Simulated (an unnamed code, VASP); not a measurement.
One calculation of Ga, two programs

The input POSCAR:

```
Ga
1.0
   -1.4115506858      1.4115506858      2.3565534592
    1.4115506858     -1.4115506858      2.3565534592
    1.4115506858      1.4115506858     -2.3565534592
Ga
1
Direct
    0.0000000000      0.0000000000      0.0000000000
```

File INCAR.step1:

```
PREC = Accurate
ENCUT = 520
EDIFF = 1E-5
ISMEAR = -1
SIGMA = 0.05
LREAL = False
LASPH = True
NELM = 60
ALGO = Normal
ISIF = 2
LWAVE = True
LCHARG = False
NBANDS = 12
GGA = PE
KPAR = 4
```

The input INCAR.step2:

```
PREC = Accurate
ENCUT = 520
EDIFF = 1E-6
ISMEAR = -1
SIGMA = 0.05
LREAL = False
LASPH = True
NELM = 60
ALGO = Normal
ISIF = 2
LWAVE = False
LCHARG = False
GGA = PE
LHFCALC = True
HFSCREEN = 0.2079
PRECFOCK = Normal
NBANDS = 12
ISTART = 1
KPAR = 4
```

File KPOINTS:

```
regular mesh
0
Gamma
  8 8 8
```

input

```
crystal:
  lattice:
    - [-1.4115506858, 1.4115506858, 2.3565534592]
    - [1.4115506858, -1.4115506858, 2.3565534592]
    - [1.4115506858, 1.4115506858, -2.3565534592]
  atoms:
    - { symbol: Ga, position: [0.0, 0.0, 0.0] }
hamiltonian:
  xc: hse06
  pseudopotentials: { kind: paw }
kpoints:
  mp_grid: { grid: [8, 8, 8] }
scf:
  occupations: { method: fermi_dirac, width: 0.05 }
output:
  forces: true
  stress: true
  eigenvalues: true
  write_density: true
  write_potential: true
  elf: true
  volumetric_format: npy
```

Alike in both runs: task single point; functional HSE06; k mesh 8 × 8 × 8; occupations fermi-dirac, width 0.05 eV; no spin polarisation.

|  | VASP | unnamed code |
| --- | --- | --- |
| version | VASP 6.6.1 | unnamed code |
| potentials or method | VASP PAW PBE potentials, release 64 (Ga_d) | unnamed-code PAW |
| plane-wave cutoff (eV) | 520 | 420 |
| valence electrons in the cell | 13 | 13 |

VASP gave:

- gap on the k mesh at the Fermi level (eV): none
- pressure (GPa): -0.8
- traceless stress, the component that is largest in VASP (GPa): 0.99

Task: What did the unnamed code give for the same quantities?

Result: gap on the k mesh at the Fermi level (eV): none; pressure (GPa): -1.1; traceless stress, the component that is largest in VASP (GPa): 1.02.

A gap of «none» marks a metal or a gap that the smearing closes. The functional is the same, so the differences come from potentials, cutoffs and numerics.

The k mesh is coarse, so the values compare programs but aren't converged.

How long it took:

- unnamed code: 21 s of wall time on 1 NVIDIA H100 GPU, with 2 threads of an AMD EPYC 7R13 (Zen 3).

Each run was timed once on a shared host, so it is rough. A time includes anything else that the run computed. The unnamed code was a development build. These times show the scale of the cost.
